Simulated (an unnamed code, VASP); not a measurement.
**One calculation of AlIn3Sb2N2, two programs**

INCAR

```
SYSTEM = AlIn3Sb2N2
ALGO = Normal ; EDIFF = 1E-6
EDIFFG = -0.08 ; ENCUT = 600
GGA = PE ; IBRION = 2
ISIF = 3 ; ISMEAR = 0
LASPH = .True. ; LCHARG = .False.
LREAL = .False. ; LWAVE = .False.
NELM = 60 ; NSW = 36
PREC = Accurate ; SIGMA = 0.15
```

The input KPOINTS:

```
k-points
0
Gamma
  2 2 2
  0 0 0
```

Contents of POSCAR:

```
AlIn3Sb2N2
1.0
    5.6146219300      0.0000000000      0.0000000000
    0.0000000000      5.6146219300      0.0000000000
    0.0000000000      0.0000000000      6.5108435700
Al In Sb N
1 3 2 2
Direct
    0.0000000000      0.0000000000      0.5000000000
    0.0000000000      0.0000000000      0.1743037200
    0.0000000000      0.0000000000      0.8256962800
    0.5000000000      0.5000000000      0.5000000000
    0.0000000000      0.5000000000      0.5000000000
    0.5000000000      0.0000000000      0.5000000000
    0.0000000000      0.5000000000      0.0000000000
    0.5000000000      0.0000000000      0.0000000000
```

Input for the unnamed code:

```yaml
crystal:
  lattice:
    - [5.61462193, 0.0, 0.0]
    - [0.0, 5.61462193, 0.0]
    - [0.0, 0.0, 6.51084357]
  atoms:
    - { symbol: Al, position: [0.0, 0.0, 0.5] }
    - { symbol: In, position: [0.0, 0.0, 0.17430372] }
    - { symbol: In, position: [0.0, 0.0, 0.82569628] }
    - { symbol: In, position: [0.5, 0.5, 0.5] }
    - { symbol: Sb, position: [0.0, 0.5, 0.5] }
    - { symbol: Sb, position: [0.5, 0.0, 0.5] }
    - { symbol: "N", position: [0.0, 0.5, 0.0] }
    - { symbol: "N", position: [0.5, 0.0, 0.0] }
basis:
  ecutwfc: 420
kpoints:
  mp_grid: { grid: [2, 2, 2] }
hamiltonian:
  xc: pbe
scf:
  occupations: { method: gaussian, width: 0.15 }
  lower_state_search: "off"
output:
  forces: true
  stress: true
  eigenvalues: true
relax:
  adjacent_minimum: "off"
  f_tol: 0.08
  max_steps: 16
  cell: { stress_tol: 0.8 }
```

Alike in both runs: task relaxation of cell and atoms; functional PBE; k mesh 2 × 2 × 2; occupations gaussian, width 0.15 eV; no spin polarisation.

|  | VASP | unnamed code |
| --- | --- | --- |
| version | VASP 6.6.1 | unnamed code |
| potentials or method | VASP PAW PBE potentials, release 64 (Al, In_d, Sb, N) | scalar-relativistic, plane waves, PAW |
| plane-wave cutoff (eV) | 600 | 420 |
| valence electrons in the cell | 62 | 82 |

```tsv
	VASP	unnamed code	unnamed code less VASP
gap on the k mesh at the Fermi level, each at its own relaxed structure (eV)	none	none	-
relaxed volume (Å³/atom)	30.58	31.46	+0.874
relaxed length of the cell vector where the two differ most in proportion (Å)	8.147	8.502	+0.3544
```

A gap of «none» marks a metal or a gap that the smearing closes. VASP's potentials hold 62 valence electrons a cell and the unnamed code's 82, so a difference there can come from the potentials and not from the codes.

The k mesh is coarse, so the values compare programs but aren't converged. Neither program's run includes spin-orbit coupling. Noted on VASP's run: the volume moved by over 15 %.

Time and hardware:

- unnamed code: 34 s of wall time on 1 thread of an Intel Xeon 6975P-C (Granite Rapids), started by `dft run input.yaml --threads 1 --pin off --max-ram 2560MiB --backend cpu --events-out ev --progress --plain --runs-dir out`.

Each run was timed once on a shared host, so it is rough. The unnamed code's time covers its whole relaxation, of 12 steps. The unnamed code was a development build.
